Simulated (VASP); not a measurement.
# Pd (Fm-3m) in VASP: relaxation of cell and atoms with PBE

Aim: the relaxation of cell and atoms of Pd with PBE.

Program: VASP 6.6.1. These are calculated values, not measurements. Logs are shortened: lines on timing, memory, paths and dates and some standing lists are left out, and cuts for length are marked.

## (1) The cell of the first run

The structure is cubic, space group Fm-3m (No. 225). Conventional cell: a = 3.948 Å, b = 3.948 Å, c = 3.948 Å, α = 90.00°, β = 90.00°, γ = 90.00°. Within 3.7 Å of Pd (site symmetry m-3m) lie 12 Pd at 2.79 Å.

## (2) Relaxation of cell and atoms, PBE

Input file INCAR:

```
SYSTEM = Pd
PREC = Accurate
ENCUT = 500
EDIFF = 1E-7
ISMEAR = 0
SIGMA = 0.1
LREAL = .False.
LASPH = .True.
NELM = 120
ALGO = Normal
ISIF = 3
LWAVE = .False.
LCHARG = .False.
GGA = PE
IBRION = 2
NSW = 100
EDIFFG = -0.002
GGA_COMPAT = .False.
NELMIN = 4
```

Input file KPOINTS:

```
Automatic mesh
0
Gamma
  18 18 18
  0 0 0
```

Input file POSCAR:

```
Pd
1.0
    0.0000000000      1.9738713468      1.9738713468
    1.9738713468      0.0000000000      1.9738713468
    1.9738713468      1.9738713468      0.0000000000
Pd
1
Direct
    0.0000000000      0.0000000000      0.0000000000
```

Potentials or basis: VASP PAW PBE potentials, release 64 (Pd).

Run with:

```console
cat potpaw_PBE.64/Pd/POTCAR > POTCAR
mpirun -np 1 vasp_std > vasp.out
```

OUTCAR:

```text
SYSTEM = Pd
   PREC = Accurate
   ENCUT = 500
   EDIFF = 1E-7
   ISMEAR = 0
   LREAL = .False.
   LASPH = .True.
   NELM = 120
   ISIF = 3
   GGA = PE
   IBRION = 2
   NSW = 100
   EDIFFG = -0.002
   NELMIN = 4

 ion  position               nearest neighbor table
   1  0.000  0.000  0.000-

  LATTYP: Found a face centered cubic cell.
 ALAT       =     3.9477426936

  Lattice vectors:

 A1 = (   0.0000000000,   1.9738713468,   1.9738713468)
 A2 = (   1.9738713468,   0.0000000000,   1.9738713468)
 A3 = (   1.9738713468,   1.9738713468,   0.0000000000)

Analysis of symmetry for initial positions (statically):
=====================================================================
 Subroutine PRICEL returns:
 Original cell was already a primitive cell.

 Routine SETGRP: Setting up the symmetry group for a
 face centered cubic supercell.

 Subroutine GETGRP returns: Found 48 space group operations
 (whereof 48 operations were pure point group operations)
 out of a pool of 48 trial point group operations.

The static configuration has the point symmetry O_h .

Analysis of symmetry for dynamics (positions and initial velocities):
=====================================================================
 Subroutine PRICEL returns:
 Original cell was already a primitive cell.

 Routine SETGRP: Setting up the symmetry group for a
 face centered cubic supercell.

 Subroutine GETGRP returns: Found 48 space group operations
 (whereof 48 operations were pure point group operations)
 out of a pool of 48 trial point group operations.

The dynamic configuration has the point symmetry O_h .

 Subroutine INISYM returns: Found 48 space group operations
 (whereof 48 operations are pure point group operations),
 and found     1 'primitive' translations

----------------------------------------------------------------------------------------

                                     Primitive cell

  volume of cell :      15.3811

  direct lattice vectors                    reciprocal lattice vectors
     0.000000000  1.973871347  1.973871347    -0.253309316  0.253309316  0.253309316
     1.973871347  0.000000000  1.973871347     0.253309316 -0.253309316  0.253309316
     1.973871347  1.973871347  0.000000000     0.253309316  0.253309316 -0.253309316

  length of vectors
     2.791475629  2.791475629  2.791475629     0.438744605  0.438744605  0.438744605

  position of ions in fractional coordinates (direct lattice)
     0.000000000  0.000000000  0.000000000

  ion indices of the primitive-cell ions
   primitive index   ion index
                 1           1

----------------------------------------------------------------------------------------

 KPOINTS: Automatic mesh

Automatic generation of k-mesh.
 Grid dimensions read from file:
 generate k-points for:   18   18   18

 Generating k-lattice:

  Cartesian coordinates                     Fractional coordinates (reciprocal lattice)
    -0.014072740  0.014072740  0.014072740     0.055555556  0.000000000  0.000000000
     0.014072740 -0.014072740  0.014072740     0.000000000  0.055555556  0.000000000
     0.014072740  0.014072740 -0.014072740     0.000000000  0.000000000  0.055555556

  Length of vectors
     0.024374700  0.024374700  0.024374700

  Shift w.r.t. Gamma in fractional coordinates (k-lattice)
     0.000000000  0.000000000  0.000000000

 Subroutine IBZKPT returns following result:
 ===========================================

 Found    195 irreducible k-points:

 Following reciprocal coordinates:
            Coordinates               Weight
  0.000000  0.000000  0.000000      1.000000
  0.055556  0.000000  0.000000      8.000000
  0.111111  0.000000  0.000000      8.000000
  0.166667  0.000000  0.000000      8.000000
  0.222222  0.000000  0.000000      8.000000
  0.277778  0.000000  0.000000      8.000000
[... 16 lines left out ...]
 -0.277778  0.055556  0.000000     24.000000
 -0.222222  0.055556  0.000000     24.000000
 [... further k-points ...]
   k-points           NKPTS =    195   k-points in BZ     NKDIM =    195   number of bands    NBANDS=      9
   number of dos      NEDOS =    301   number of ions     NIONS =      1
   total plane-waves  NPLWV =   8000
   dimension x,y,z NGX =    20 NGY =   20 NGZ =   20
   dimension x,y,z NGXF=    40 NGYF=   40 NGZF=   40
   ions per type =               1
   NGX,Y,Z   is equivalent  to a cutoff of  11.91, 11.91, 11.91 a.u.
   NGXF,Y,Z  is equivalent  to a cutoff of  23.82, 23.82, 23.82 a.u.
 SYSTEM =  Pd
   PREC   = accura    normal or accurate (medium, high low for compatibility)
   ISTART =      0    job   : 0-new  1-cont  2-samecut
   ICHARG =      2    charge: 1-file 2-atom 10-const
   ISPIN  =      1    spin polarized calculation?
   LNONCOLLINEAR =      F non collinear calculations
   LSORBIT =      F    spin-orbit coupling
   LASPH  =      T    aspherical Exc in radial PAW
   ENCUT  =  500.0 eV  36.75 Ry    6.06 a.u.   5.09  5.09  5.09*2*pi/ulx,y,z
   NELM   =    120;   NELMIN=  4; NELMDL= -5     # of ELM steps
   EDIFF  = 0.1E-06   stopping-criterion for ELM
   LREAL  =      F    real-space projection
   EDIFFG = -.2E-02   stopping-criterion for IOM
   NSW    =    100    number of steps for IOM
   IBRION =      2    ionic relax: 0-MD 1-quasi-New 2-CG
   NFREE  =      1    steps in history (QN), initial steepest desc. (CG)
   ISIF   =      3    stress and relaxation
   ISYM   =      2    0-nonsym 1-usesym 2-fastsym
   POTIM  = 0.5000    time-step for ionic-motion
   TEBEG  =    0.0;   TEEND  =   0.0 temperature during run
   PSTRESS=    0.0 pullay stress
   NELECT =      10.0000    total number of electrons
   NUPDOWN=      -1.0000    fix difference up-down
   EMIN   =  10.00;   EMAX   =-10.00  energy-range for DOS
   EFERMI =   0.00;   METHOD = LEGACY
   ISMEAR =     0;   SIGMA  =   0.10  broadening in eV -4-tet -1-fermi 0-gaus
   EFERMI_NEDOS =   21; number of points for ismear=-14 and -15
   IALGO  =     38    algorithm
   IMIX   =      4    mixing-type and parameters
     AMIX     =   0.40;   BMIX     =  1.00
     AMIX_MAG =   1.60;   BMIX_MAG =  1.00
  volume/ion in A,a.u.               =      15.38       103.80
  Fermi-wavevector in a.u.,A,eV,Ry     =   1.418228  2.680062 27.366351  2.011370
  Thomas-Fermi vector in A             =   2.539375
   LORBIT       =      0    0 simple, 1 ext, 2 COOP (PROOUT), +10 PAW based schemes
   GGA     = PE    functional components
   LHFCALC =     F    Hartree Fock is set to
   AEXX    =    0.0000 exact exchange contribution
   IVDW    =     0    specifies the selected vdW correction
   LEPSILON=     F    determine dielectric tensor
   LRPA    =     F    only Hartree local field effects (RPA)
 conjugate gradient relaxation of ions
 non-spin polarized calculation
 Gauss-broadening in eV      SIGMA  =   0.10
  energy-cutoff  :      500.00
  volume of cell :       15.38
 maximum number of plane-waves:       397
   NGX = 11   NGY = 11   NGZ = 11

--------------------------------------- Ionic step        1  -------------------------------------------

 number of electron      10.0000000 magnetization

 number of electron       9.9999995 magnetization

 Free energy of the ion-electron system (eV)
  ---------------------------------------------------
  ext. energy  EPLUGINS =         0.00000000
  ---------------------------------------------------
  free energy    TOTEN  =        -5.22569118 eV

  energy without entropy =       -5.21339630  energy(sigma->0) =       -5.21954374

------------------------ aborting loop because EDIFF is reached ----------------------------------------

  FORCE on cell =-STRESS in cart. coord.  units (eV):
  Direction    XX          YY          ZZ          XY          YZ          ZX
  --------------------------------------------------------------------------------------
  -------------------------------------------------------------------------------------
  Total       -0.0902693     -0.0902693     -0.0902693     -0.0000000      0.0000000     -0.0000000
  in kB       -9.4029476     -9.4029476     -9.4029476     -0.0000000      0.0000000     -0.0000000
  external PRESSURE =      -9.4029476 kB  Pullay stress =       0.0000000 kB
[... 55 lines left out ...]
  energy  without entropy=       -5.2134262244  energy(sigma->0) =       -5.21947382

--------------------------------------- Ionic step        3  -------------------------------------------

 number of electron       9.9999995 magnetization

 Free energy of the ion-electron system (eV)
  ---------------------------------------------------
  ext. energy  EPLUGINS =         0.00000000
  ---------------------------------------------------
  free energy    TOTEN  =        -5.22595506 eV

  energy without entropy =       -5.21374877  energy(sigma->0) =       -5.21985191

 E-fermi :   9.1796     XC(G=0): -12.9607

 val. band max:        9.1782785832   @ k =  -0.4444   0.3889   0.1111
 cond. band min:       9.1856772578   @ k =  -0.3889   0.3889   0.0556
 fundamental gap:      0.0073986747
 Fermi energy:         9.1796025054

 k-point     1 :       0.0000    0.0000    0.0000
  band No.  band energies     occupation
      1       2.3219      2.00000
      2       6.5052      2.00000
      3       6.5052      2.00000
      4       6.5052      2.00000
      5       8.0232      2.00000
      6       8.0232      2.00000
      7      26.3541      0.00000
      8      30.9264      0.00000
      9      30.9264      0.00000
[... 265 lines left out ...]
 k-point    24 :      -0.2222    0.0556    0.0000
  band No.  band energies     occupation
      1       3.9949      2.00000
      2       6.2996      2.00000
      3       6.8142      2.00000
      4       6.8455      2.00000
      5       7.9147      2.00000
      6       8.4097      2.00000
      7      23.8134      0.00000
      8      27.2960      0.00000
      9      30.9610      0.00000

 [... further k-points ...]

------------------------ aborting loop because EDIFF is reached ----------------------------------------

  FORCE on cell =-STRESS in cart. coord.  units (eV):
  Direction    XX          YY          ZZ          XY          YZ          ZX
  --------------------------------------------------------------------------------------
  -------------------------------------------------------------------------------------
  Total        0.0012776      0.0012776      0.0012776      0.0000000     -0.0000000      0.0000000
  in kB        0.1338522      0.1338522      0.1338522      0.0000000     -0.0000000      0.0000000
  external PRESSURE =       0.1338522 kB  Pullay stress =       0.0000000 kB
[... 16 lines left out ...]
  FREE ENERGIE OF THE ION-ELECTRON SYSTEM (eV)
  ---------------------------------------------------
  free  energy   TOTEN  =        -5.2259550563 eV

  energy  without entropy=       -5.2137487698  energy(sigma->0) =       -5.21985191

 reached required accuracy - stopping structural energy minimisation
```

It took 54 s on 1 thread of Intel Xeon 8481C, shared host; peak memory 0.15 GiB.

Results:

```
Free energy                           : -5.2260 eV
Relaxed volume                        : 15.29 Å³/atom
Relaxed cell                          : a = 2.786 Å, b = 2.786 Å, c = 2.786 Å, α = 60.00°, β = 60.00°, γ = 60.00°
Space group after relaxing (to 0.1 Å) : Fm-3m (No. 225)
Energy gained by relaxing             : 0.3 meV/atom
Ionic steps                           : 3
Pressure after relaxing               : 0.0 GPa
Band gap on the k mesh                : zero (bands 5 and 6 overlap by 1.49 eV)
```

Step by step:
```csv
step,energy change (eV),largest force (eV/Å),pressure (GPa),volume (Å³)
1,0.0000,0.0000,-0.94,15.38
2,0.0002,0.0000,1.27,15.18
3,-0.0003,0.0000,0.01,15.29
```

Final structure:
```yaml
crystal:
  lattice:
    - [0.00000, 1.97007, 1.97007]
    - [1.97007, 0.00000, 1.97007]
    - [1.97007, 1.97007, 0.00000]
  atoms:
    - { symbol: Pd, position: [0.00000, 0.00000, 0.00000] }
```
